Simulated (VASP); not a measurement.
# AlP (F-43m) in VASP: further runs

The runs below take AlP through single point, with PBE.

Program: VASP 6.6.1. These are calculated values, not measurements. Logs are shortened: lines on timing, memory, paths and dates and some standing lists are left out, and cuts for length are marked.

### Step 1. The cell of the first run

The structure is cubic, space group F-43m (No. 216). The conventional cell has a = 5.161 Å, b = 5.161 Å, c = 5.161 Å, α = 90.00°, β = 90.00°, γ = 90.00°. Al (site symmetry -43m) has 4 P at 2.23 Å within 3.0 Å. Within 3.0 Å of P (site symmetry -43m) lie 4 Al at 2.23 Å.

### Step 2. Single point, PBE

Contents of INCAR:

```
SYSTEM = AlP
ALGO = Normal ; EDIFF = 1E-6
ENCUT = 500 ; GGA = PE
GGA_COMPAT = .False. ; ISIF = 2
ISMEAR = 0 ; LASPH = .True.
LCHARG = .True. ; LELF = .True.
LREAL = .False. ; LVHAR = .True.
LWAVE = .False. ; NBANDS = 11
NELM = 120 ; PREC = Accurate
SIGMA = 0.01
```

Contents of KPOINTS:

```
k-points
0
Gamma
  4 4 4
  0 0 0
```

Contents of POSCAR:

```
AlP
1.0
    0.0000000000      2.5806706200      2.5806706200
    2.5806706200      0.0000000000      2.5806706200
    2.5806706200      2.5806706200      0.0000000000
Al P
1 1
Direct
    0.0000000000      0.0000000000      0.0000000000
    0.2500000000      0.2500000000      0.2500000000
```

Potentials or basis: VASP PAW PBE potentials, release 64 (Al, P).

Run with:

```sh
> cat potpaw_PBE.64/Al/POTCAR potpaw_PBE.64/P/POTCAR > POTCAR
> mpirun -np 1 vasp_std > vasp.out
```

OUTCAR:

```text
SYSTEM = AlP
   EDIFF = 1E-6
   ENCUT = 500
   GGA = PE
   ISIF = 2
   ISMEAR = 0
   LASPH = .True.
   LREAL = .False.
   NELM = 120
   PREC = Accurate

 ion  position               nearest neighbor table
   1  0.000  0.000  0.000-   2 2.23   2 2.23   2 2.23   2 2.23
   2  0.250  0.250  0.250-   1 2.23   1 2.23   1 2.23   1 2.23

  LATTYP: Found a face centered cubic cell.
 ALAT       =     5.1613412400

  Lattice vectors:

 A1 = (   0.0000000000,   2.5806706200,   2.5806706200)
 A2 = (   2.5806706200,   0.0000000000,   2.5806706200)
 A3 = (   2.5806706200,   2.5806706200,   0.0000000000)

Analysis of symmetry for initial positions (statically):
=====================================================================
 Subroutine PRICEL returns:
 Original cell was already a primitive cell.

 Routine SETGRP: Setting up the symmetry group for a
 face centered cubic supercell.

 Subroutine GETGRP returns: Found 24 space group operations
 (whereof 24 operations were pure point group operations)
 out of a pool of 48 trial point group operations.

The static configuration has the point symmetry T_d .

Analysis of symmetry for dynamics (positions and initial velocities):
=====================================================================
 Subroutine PRICEL returns:
 Original cell was already a primitive cell.

 Routine SETGRP: Setting up the symmetry group for a
 face centered cubic supercell.

 Subroutine GETGRP returns: Found 24 space group operations
 (whereof 24 operations were pure point group operations)
 out of a pool of 48 trial point group operations.

The dynamic configuration has the point symmetry T_d .

 Subroutine INISYM returns: Found 24 space group operations
 (whereof 24 operations are pure point group operations),
 and found     1 'primitive' translations

----------------------------------------------------------------------------------------

                                     Primitive cell

  volume of cell :      34.3738

  direct lattice vectors                    reciprocal lattice vectors
     0.000000000  2.580670620  2.580670620    -0.193748089  0.193748089  0.193748089
     2.580670620  0.000000000  2.580670620     0.193748089 -0.193748089  0.193748089
     2.580670620  2.580670620  0.000000000     0.193748089  0.193748089 -0.193748089

  length of vectors
     3.649619391  3.649619391  3.649619391     0.335581533  0.335581533  0.335581533

  position of ions in fractional coordinates (direct lattice)
     0.000000000  0.000000000  0.000000000
     0.250000000  0.250000000  0.250000000

  ion indices of the primitive-cell ions
   primitive index   ion index
                 1           1
                 2           2

----------------------------------------------------------------------------------------

 KPOINTS: k-points

Automatic generation of k-mesh.
 Grid dimensions read from file:
 generate k-points for:    4    4    4

 Generating k-lattice:

  Cartesian coordinates                     Fractional coordinates (reciprocal lattice)
    -0.048437022  0.048437022  0.048437022     0.250000000  0.000000000  0.000000000
     0.048437022 -0.048437022  0.048437022     0.000000000  0.250000000  0.000000000
     0.048437022  0.048437022 -0.048437022     0.000000000  0.000000000  0.250000000

  Length of vectors
     0.083895383  0.083895383  0.083895383

  Shift w.r.t. Gamma in fractional coordinates (k-lattice)
     0.000000000  0.000000000  0.000000000

 Subroutine IBZKPT returns following result:
 ===========================================

 Found      8 irreducible k-points:

 Following reciprocal coordinates:
            Coordinates               Weight
  0.000000  0.000000  0.000000      1.000000
  0.250000  0.000000  0.000000      8.000000
  0.500000  0.000000  0.000000      4.000000
  0.250000  0.250000  0.000000      6.000000
  0.500000  0.250000  0.000000     24.000000
 -0.250000  0.250000  0.000000     12.000000
  0.500000  0.500000  0.000000      3.000000
 -0.250000  0.500000  0.250000      6.000000
   k-points           NKPTS =      8   k-points in BZ     NKDIM =      8   number of bands    NBANDS=     11
   number of dos      NEDOS =    301   number of ions     NIONS =      2
   total plane-waves  NPLWV =  21952
   dimension x,y,z NGX =    28 NGY =   28 NGZ =   28
   dimension x,y,z NGXF=    56 NGYF=   56 NGZF=   56
   ions per type =               1   1
   NGX,Y,Z   is equivalent  to a cutoff of  12.75, 12.75, 12.75 a.u.
   NGXF,Y,Z  is equivalent  to a cutoff of  25.51, 25.51, 25.51 a.u.
 SYSTEM =  AlP
   PREC   = accura    normal or accurate (medium, high low for compatibility)
   ISTART =      0    job   : 0-new  1-cont  2-samecut
   ICHARG =      2    charge: 1-file 2-atom 10-const
   ISPIN  =      1    spin polarized calculation?
   LNONCOLLINEAR =      F non collinear calculations
   LSORBIT =      F    spin-orbit coupling
   LASPH  =      T    aspherical Exc in radial PAW
   ENCUT  =  500.0 eV  36.75 Ry    6.06 a.u.   6.65  6.65  6.65*2*pi/ulx,y,z
   NELM   =    120;   NELMIN=  2; NELMDL= -5     # of ELM steps
   EDIFF  = 0.1E-05   stopping-criterion for ELM
   LREAL  =      F    real-space projection
   EDIFFG = 0.1E-04   stopping-criterion for IOM
   NSW    =      0    number of steps for IOM
   IBRION =     -1    ionic relax: 0-MD 1-quasi-New 2-CG
   NFREE  =      0    steps in history (QN), initial steepest desc. (CG)
   ISIF   =      2    stress and relaxation
   ISYM   =      2    0-nonsym 1-usesym 2-fastsym
   POTIM  = 0.5000    time-step for ionic-motion
   TEBEG  =    0.0;   TEEND  =   0.0 temperature during run
   PSTRESS=    0.0 pullay stress
   NELECT =       8.0000    total number of electrons
   NUPDOWN=      -1.0000    fix difference up-down
   EMIN   =  10.00;   EMAX   =-10.00  energy-range for DOS
   EFERMI =   0.00;   METHOD = LEGACY
   ISMEAR =     0;   SIGMA  =   0.01  broadening in eV -4-tet -1-fermi 0-gaus
   EFERMI_NEDOS =   21; number of points for ismear=-14 and -15
   IALGO  =     38    algorithm
   IMIX   =      4    mixing-type and parameters
     AMIX     =   0.40;   BMIX     =  1.00
     AMIX_MAG =   1.60;   BMIX_MAG =  1.00
  volume/ion in A,a.u.               =      17.19       115.98
  Fermi-wavevector in a.u.,A,eV,Ry     =   1.006999  1.902952 13.796939  1.014046
  Thomas-Fermi vector in A             =   2.139776
   LORBIT       =      0    0 simple, 1 ext, 2 COOP (PROOUT), +10 PAW based schemes
   GGA     = PE    functional components
   LHFCALC =     F    Hartree Fock is set to
   AEXX    =    0.0000 exact exchange contribution
   IVDW    =     0    specifies the selected vdW correction
   LEPSILON=     F    determine dielectric tensor
   LRPA    =     F    only Hartree local field effects (RPA)
 non-spin polarized calculation
 Gauss-broadening in eV      SIGMA  =   0.01
  energy-cutoff  :      500.00
  volume of cell :       34.37
 maximum number of plane-waves:       893
 NGX is ok and might be reduce to    28
   NGX = 13   NGY = 13   NGZ = 13

 number of electron       8.0000000 magnetization

 Free energy of the ion-electron system (eV)
  ---------------------------------------------------
  ext. energy  EPLUGINS =         0.00000000
  ---------------------------------------------------
  free energy    TOTEN  =        -9.79374993 eV

  energy without entropy =       -9.79374993  energy(sigma->0) =       -9.79374993

 E-fermi :   6.3930     XC(G=0):  -9.8637

 val. band max:        6.2981953182   @ k =   0.0000   0.0000   0.0000
 cond. band min:       7.4580290409   @ k =   0.5000   0.5000   0.0000
 fundamental gap:      1.1598337227
 Fermi energy:         6.3930427255

 k-point     1 :       0.0000    0.0000    0.0000
  band No.  band energies     occupation
      1      -6.2720      2.00000
      2       6.2982      2.00000
      3       6.2982      2.00000
      4       6.2982      2.00000
      5      11.0560      0.00000
      6      11.0560      0.00000
      7      11.0560      0.00000
      8      11.0890      0.00000
      9      15.2801      0.00000
     10      15.2801      0.00000
     11      17.8334      0.00000

 k-point     2 :       0.2500    0.0000    0.0000
  band No.  band energies     occupation
      1      -5.4711      2.00000
      2       2.7710      2.00000
      3       5.7885      2.00000
      4       5.7885      2.00000
      5      10.2502      0.00000
      6      11.6457      0.00000
      7      11.6457      0.00000
      8      14.3847      0.00000
      9      14.7841      0.00000
     10      14.7841      0.00000
     11      17.4079      0.00000

 k-point     3 :       0.5000    0.0000    0.0000
  band No.  band energies     occupation
      1      -4.1332      2.00000
      2      -0.0724      2.00000
      3       5.4334      2.00000
      4       5.4334      2.00000
      5       9.7280      0.00000
      6      11.0911      0.00000
      7      11.0911      0.00000
      8      14.9696      0.00000
      9      18.3513      0.00000
     10      18.3513      0.00000
     11      19.7700      0.00000

 k-point     4 :       0.2500    0.2500    0.0000
  band No.  band energies     occupation
      1      -5.1970      2.00000
      2       3.2940      2.00000
      3       4.7594      2.00000
      4       4.7594      2.00000
      5       9.1318      0.00000
      6      10.3965      0.00000
      7      13.9970      0.00000
      8      13.9970      0.00000
      9      15.7269      0.00000
     10      16.6015      0.00000
     11      21.2258      0.00000

 k-point     5 :       0.5000    0.2500    0.0000
  band No.  band energies     occupation
      1      -3.8189      2.00000
      2       0.8032      2.00000
      3       3.1617      2.00000
      4       4.4723      2.00000
      5       8.9397      0.00000
      6      11.8490      0.00000
      7      13.7862      0.00000
      8      14.0876      0.00000
      9      18.2950      0.00000
     10      18.5783      0.00000
     11      20.7227      0.00000

 k-point     6 :      -0.2500    0.2500    0.0000
  band No.  band energies     occupation
      1      -4.3304      2.00000
      2       1.5037      2.00000
      3       2.9215      2.00000
      4       5.3249      2.00000
      5      10.1704      0.00000
      6      12.8314      0.00000
      7      12.8466      0.00000
      8      13.9064      0.00000
      9      14.0040      0.00000
     10      18.5282      0.00000
     11      20.7806      0.00000

 k-point     7 :       0.5000    0.5000    0.0000
  band No.  band energies     occupation
      1      -3.2797      2.00000
      2       0.3460      2.00000
      3       3.8194      2.00000
      4       3.8194      2.00000
      5       7.4580      0.00000
      6       8.6315      0.00000
      7      18.7419      0.00000
      8      18.7419      0.00000
      9      19.1877      0.00000
     10      19.1877      0.00000
     11      19.7966      0.00000

 k-point     8 :      -0.2500    0.5000    0.2500
  band No.  band energies     occupation
      1      -3.1961      2.00000
      2       0.9030      2.00000
      3       2.4241      2.00000
      4       2.8642      2.00000
      5      10.6077      0.00000
      6      12.5144      0.00000
      7      13.0220      0.00000
      8      13.1969      0.00000
      9      18.9472      0.00000
     10      19.1895      0.00000
     11      21.0600      0.00000

------------------------ aborting loop because EDIFF is reached ----------------------------------------

  FORCE on cell =-STRESS in cart. coord.  units (eV):
  Direction    XX          YY          ZZ          XY          YZ          ZX
  --------------------------------------------------------------------------------------
  -------------------------------------------------------------------------------------
  Total        5.2750903      5.2750903      5.2750903      0.0000000      0.0000000      0.0000000
  in kB      245.8740825    245.8740825    245.8740825      0.0000000      0.0000000      0.0000000
  external PRESSURE =     245.8740825 kB  Pullay stress =       0.0000000 kB

 VOLUME and BASIS-vectors are now :
 -----------------------------------------------------------------------------
  energy-cutoff  :      500.00
  volume of cell :       34.37
      direct lattice vectors                 reciprocal lattice vectors
     0.000000000  2.580670620  2.580670620    -0.193748089  0.193748089  0.193748089
     2.580670620  0.000000000  2.580670620     0.193748089 -0.193748089  0.193748089
     2.580670620  2.580670620  0.000000000     0.193748089  0.193748089 -0.193748089

 POSITION                                       TOTAL-FORCE (eV/Angst)
 -----------------------------------------------------------------------------------
      0.00000      0.00000      0.00000         0.000000      0.000000      0.000000
      1.29034      1.29034      1.29034        -0.000000     -0.000000     -0.000000
 -----------------------------------------------------------------------------------
    total drift:                                0.000000      0.000000     -0.000000

  FREE ENERGIE OF THE ION-ELECTRON SYSTEM (eV)
  ---------------------------------------------------
  free  energy   TOTEN  =        -9.7937499252 eV

  energy  without entropy=       -9.7937499252  energy(sigma->0) =       -9.79374993
```

It took 4.8 s on 1 thread of AMD EPYC 7R43 (Zen 3), shared host; peak memory 0.11 GiB.

Results:

* Free energy: -9.7937 eV
* Pressure: 24.6 GPa
* Band gap on the k mesh: 1.16 eV, indirect (least direct gap 3.64 eV)

Levels at points of the mesh, in eV from the valence-band top:
| k point | band 1 | band 2 | band 3 | band 4 | band 5 | band 6 | band 7 | band 8 |
| --- | --- | --- | --- | --- | --- | --- | --- | --- |
| (0.00, 0.00, 0.00) | -12.57 | 0.00 | 0.00 | 0.00 | 4.76 | 4.76 | 4.76 | 4.79 |
| (0.50, 0.00, 0.00) | -10.43 | -6.37 | -0.86 | -0.86 | 3.43 | 4.79 | 4.79 | 8.67 |
| (0.50, 0.50, 0.00) | -9.58 | -5.95 | -2.48 | -2.48 | 1.16 | 2.33 | 12.44 | 12.44 |

Caveat: the k points lie up to 0.53 Å⁻¹ apart. As with any semilocal functional, this PBE gap is likely too small.

(Continued in part 2 of 2.)
